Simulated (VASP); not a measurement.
VN2, 6 atoms in the cell. It takes space group I4/mcm (No. 140, tetragonal). The conventional cell has a = 4.192 Å, b = 4.192 Å, c = 5.073 Å, α = 90.00°, β = 90.00°, γ = 90.00°. Within 3.0 Å of V (site symmetry 422) lie 16 N at 2.11 to 2.91 Å and 6 V at 2.54 to 2.96 Å. Within 1.8 Å of N (site symmetry m2m) lie 1 N at 1.35 Å.  This cell differs from its parent crystal: ratio of the length along z to the lengths across it x 1.05, volume and fractional coordinates fixed.

```yaml
Program: VASP 6.6.1
Task: single point
Functional: PBEsol
Potentials_or_basis: VASP PAW PBE potentials, release 64 (V_sv, N)
Cutoff: 520 eV
k_mesh: 18 × 18 × 18
Occupations: gaussian, width 0.15 eV
Spin: no spin polarisation
Dipole_correction: no
Further_INCAR_settings: ALGO = Normal; EDIFF = 1e-06; NBANDS = 32
```

Potentials or basis: VASP PAW PBE potentials, release 64 (V_sv, N).

Launch:

```sh
$ cat potpaw_PBE.64/V_sv/POTCAR potpaw_PBE.64/N/POTCAR > POTCAR
$ mpirun -np 1 vasp_std > vasp.out
```

Hardware: 1 thread of Intel Xeon 8259CL, with other jobs on the host.

Estimate the wall time of this run.

Wall time 14 min on 1 thread of Intel Xeon 8259CL, with other jobs on the host, peak memory 0.59 GiB. Counts: scf iterations 15, k points 480.
